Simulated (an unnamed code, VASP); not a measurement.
## GaN: VASP beside the unnamed code

POSCAR

```
GaN
1.0
    0.0653231975      2.2468071623      2.2468071623
    2.2468071623      0.0653231975      2.2468071623
    2.2468071623      2.2468071623      0.0653231975
Ga N
1 1
Direct
    0.0023580667      0.0023580667      0.0023580667
    0.2476419333      0.2476419333      0.2476419333
```

The input INCAR.step1:

```
SYSTEM = GaN
ALGO = Normal
EDIFF = 1E-4
ENCUT = 520
GGA = PE
GGA_COMPAT = .FALSE.
ISMEAR = 0
LASPH = .TRUE.
LCHARG = .FALSE.
LREAL = .FALSE.
LSORBIT = .TRUE.
LWAVE = .TRUE.
MAGMOM = 0 0 0 0 0 0
NBANDS = 30
NELM = 150
PREC = Accurate
SIGMA = 0.01
```

INCAR.step2

```
SYSTEM = GaN
ALGO = Normal
EDIFF = 1E-6
ENCUT = 520
GGA_COMPAT = .FALSE.
ISIF = 2
ISMEAR = 0
ISTART = 1
LASPH = .TRUE.
LCHARG = .FALSE.
LMIXTAU = .TRUE.
LORBIT = 11
LORBMOM = .TRUE.
LREAL = .FALSE.
LSORBIT = .TRUE.
LWAVE = .FALSE.
MAGMOM = 0 0 0 0 0 0
METAGGA = R2SCAN
NBANDS = 30
NELM = 150
PREC = Accurate
SIGMA = 0.01
```

KPOINTS

```
k-points
0
G
  10 10 10
  0 0 0
```

Input for the unnamed code:

```yaml
crystal:
  lattice:
    - [0.0653231975, 2.2468071623, 2.2468071623]
    - [2.2468071623, 0.0653231975, 2.2468071623]
    - [2.2468071623, 2.2468071623, 0.0653231975]
  atoms:
    - { symbol: Ga, position: [0.0023580667, 0.0023580667, 0.0023580667] }
    - { symbol: "N", position: [0.2476419333, 0.2476419333, 0.2476419333] }
kpoints:
  mp_grid: { grid: [10, 10, 10] }
  band_path:
    path:
      - [0.0, 0.0, 0.0]
      - [-0.5, -0.5, 0.0]
      - [-0.375, -0.375, 0.25]
      - [-0.375, 0.0, 0.375]
      - [0.0, 0.0, 0.5]
      - [-0.5, -0.25, 0.25]
    npoints: 1
hamiltonian:
  xc: r2scan
scf:
  occupations: { method: fixed }
  n_extra_bands: 8
magnetization:
  noncollinear: true
  spin_orbit: true
output:
  forces: true
  stress: true
  eigenvalues: true
```

Change from the starting cell: epitaxial_111 strain -3.0%.

Alike in both runs: task single point; functional r2SCAN; k mesh 10 × 10 × 10; non-collinear spin, spin-orbit coupling.

|  | VASP | unnamed code |
| --- | --- | --- |
| version | VASP 6.6.1 | unnamed code |
| potentials or method | VASP PAW PBE potentials, release 64 (Ga_d, N) | plane waves, PAW |
| plane-wave cutoff (eV) | 520 | 500 |
| occupations | gaussian, width 0.01 eV | fixed |
| valence electrons in the cell | 18 | 18 |

|  | VASP | unnamed code | unnamed code less VASP |
| --- | --- | --- | --- |
| pressure (GPa) | 11.5 | 10.3 | -1.26 |
| traceless stress, the component that is largest in VASP (GPa) | -5.16 | -5.14 | +0.019 |
| rms of the force components (eV/Å) | 0.005 | 0.000 | -0.0046 |

VASP's potentials were made for PBE, not for r2SCAN. Atom by atom the forces differ by 0.005 eV/Å (rms over components).

Run times:

- unnamed code: 10 s of wall time on 1 NVIDIA H100 GPU, with 2 threads of an AMD EPYC 7R13 (Zen 3).

Each time is that of a single run on a shared host, so it is rough. A run may also have computed things that aren't shown. The unnamed code was a development build.
